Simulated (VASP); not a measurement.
# I: relaxation of cell and atoms with PBE+D4

Crystal: I.

```xyz
4
Lattice="4.3531 0.0000 0.0000 1.7177 3.9999 0.0000 0.0000 0.0000 9.7934" Properties=species:S:1:pos:R:3 pbc="T T T"
I     3.9596    0.5972    8.6613
I     2.6419    2.5971    6.0288
I     2.1112    3.4027    1.1321
I     3.4289    1.4028    3.7646
```

* Program: VASP 6.6.1
* Task: relaxation of cell and atoms
* Functional: PBE
* Dispersion: D4
* Potentials or basis: VASP PAW PBE potentials, release 64 (I)
* Cutoff: 600 eV
* k mesh: 6 × 6 × 2
* Occupations: gaussian, width 0.01 eV
* Spin: no spin polarisation
* Dipole correction: no
* Further INCAR settings: ALGO = Normal; EDIFF = 1e-07; IBRION = 2; EDIFFG = -0.01; NSW = 80; ISIF = 3

- Relaxed volume: 39.50 Å³/atom
- Relaxed cell: a = 4.281 Å, b = 4.281 Å, c = 9.665 Å, α = 90.00°, β = 90.00°, γ = 63.13°
- Space group after relaxing (to 0.1 Å): Cmce (No. 64)
- Energy gained by relaxing: 41.0 meV/atom
- Ionic steps: 20
- Pressure after relaxing: 0.0 GPa
- Largest force after relaxing: 0.006 eV/Å
- Band gap on the k mesh: 0.91 eV (least direct gap 1.15 eV)
- Dispersion energy per atom: -0.363 eV

Forces on the atoms (eV/Å):
```
I    0.001 -0.002  0.006
I    0.001 -0.002 -0.006
I   -0.001  0.002 -0.006
I   -0.001  0.002  0.006
```

Step by step:
```
step  energy change (eV)  largest force (eV/Å)  pressure (GPa)  volume (Å³)
   1              0.0000                0.8529            0.35       170.52
   2             -0.0527                0.0604           -1.45       172.81
   3             -0.0589                0.1818           -1.05       172.22
   4             -0.1140                0.1428           -0.66       166.50
   5             -0.1455                0.1291            0.12       159.32
   6             -0.1456                0.1321            0.16       159.02
   7             -0.1501                0.1231           -0.05       158.83
   8             -0.1506                0.1504           -0.16       158.72
   9             -0.1545                0.1384           -0.06       158.02
  10             -0.1598                0.0973            0.26       155.89
  11             -0.1626                0.0654            0.04       156.76
  12             -0.1628                0.0589           -0.04       157.09
  13             -0.1635                0.0013            0.07       157.07
  14             -0.1635                0.0020            0.07       157.07
  15             -0.1637                0.0063            0.01       157.48
  16             -0.1638                0.0124           -0.05       157.91
  17             -0.1639                0.0169           -0.02       158.02
  18             -0.1639                0.0210           -0.01       158.07
  19             -0.1640                0.0128           -0.01       158.05
  20             -0.1641                0.0061           -0.02       158.01
```

Final structure:
```cif
data_structure
_symmetry_space_group_name_H-M 'P 1'
_symmetry_Int_Tables_number 1
_cell_length_a 4.2810
_cell_length_b 4.2810
_cell_length_c 9.6654
_cell_angle_alpha 90.000
_cell_angle_beta 90.000
_cell_angle_gamma 63.129
_cell_volume 158.01
loop_
_atom_site_label
_atom_site_type_symbol
_atom_site_fract_x
_atom_site_fract_y
_atom_site_fract_z
_atom_site_occupancy
I1 I 0.83042 0.16958 0.87766 1
I2 I 0.33042 0.66958 0.62234 1
I3 I 0.16958 0.83042 0.12234 1
I4 I 0.66958 0.33042 0.37766 1
```

Levels at points of the mesh, in eV from the valence-band top:
```
           k point  band 11  band 12  band 13  band 14  band 15  band 16  band 17  band 18
(0.00, 0.00, 0.00)    -0.93    -0.78    -0.36    -0.02     1.13     1.94     4.80     5.27
(0.50, 0.00, 0.00)    -1.58    -1.58    -0.80    -0.80     2.17     2.17     5.18     5.18
(0.50, 0.50, 0.00)    -1.79    -1.61    -1.04    -0.50     0.92     1.61     4.64     5.73
(0.00, 0.00, 0.50)    -0.81    -0.81    -0.15    -0.15     1.25     1.25     5.61     5.61
(0.50, 0.00, 0.50)    -1.02    -1.02     0.00     0.00     1.24     1.24     5.64     5.64
(0.50, 0.50, 0.50)    -1.28    -1.28    -1.18    -1.18     1.00     1.00     5.66     5.66
```

Run time: 27 min on 1 thread of Oxide Virtual Turin-like Processor (shared host), peak memory 0.33 GiB.

Caveat: spin-orbit coupling is left out, which moves the levels of the heavy elements. A k mesh can miss the band edges.
